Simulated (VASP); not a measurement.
HPbNO4: single point with HSE06

Crystal: HPbNO4.

```
H Pb N O
1.0
     4.27531   -0.00040    0.00636
    -2.08399    5.20775   -0.04907
    -2.12377   -1.86574    4.91491
H Pb N O
1 1 1 4
Cartesian
  2.2338 -1.5247 4.4769
  0.1373 4.0030 0.6652
  -2.0197 1.5311 2.4473
  2.2736 4.7756 0.1022
  -1.9905 2.6889 2.9560
  2.2225 1.4102 1.1945
  -2.0163 0.5081 3.1892
```

```json
{
 "Program": "VASP 6.6.1",
 "Task": "single point",
 "Functional": "HSE06",
 "Potentials or basis": "VASP PAW PBE potentials, release 64 (H, Pb_d, N, O)",
 "Cutoff": "520 eV",
 "k mesh": "4 × 3 × 3",
 "Occupations": "fermi-dirac, width 0.05 eV",
 "Spin": "no spin polarisation"
}
```

* Pressure: -3.0 GPa
* Largest force: 1.011 eV/Å
* Band gap on the k mesh: 4.16 eV (least direct gap 4.44 eV)

Forces on the atoms (eV/Å):
```
H    0.000 -0.331  0.254
Pb   0.003  0.150 -0.106
N   -0.003  0.047 -0.046
O   -0.003  0.229 -0.182
O   -0.021 -0.935 -0.322
O    0.025  0.015  0.986
O   -0.002  0.825 -0.584
```

Stress tensor (GPa, compression positive):
```
-1.55 -0.04 -0.07
-0.04 -3.94  0.43
-0.07  0.43 -3.62
```

Levels at points of the mesh, in eV from the valence-band top:
```
           k point  band 18  band 19  band 20  band 21  band 22  band 23  band 24  band 25  band 26  band 27
(0.00, 0.00, 0.00)    -2.62    -2.40    -2.37    -1.53    -0.89     4.72     5.71     6.47     7.33     8.82
(0.50, 0.00, 0.00)    -2.54    -2.48    -1.60    -1.14     0.00     4.53     5.47     6.72     7.32     9.59
```

Wall time 38 min on 2 MPI ranks on Intel(R) Xeon(R) Platinum 8259CL CPU @ 2.50GHz (Skylake/Cascade Lake) (shared host), peak memory 0.39 GiB a rank.

Caveat: the k points lie up to 0.45 Å⁻¹ apart; the PAW data sets were made with another functional, which shifts forces and pressure a little; spin-orbit coupling is left out, which moves the levels of the heavy elements. A k mesh can miss the band edges.
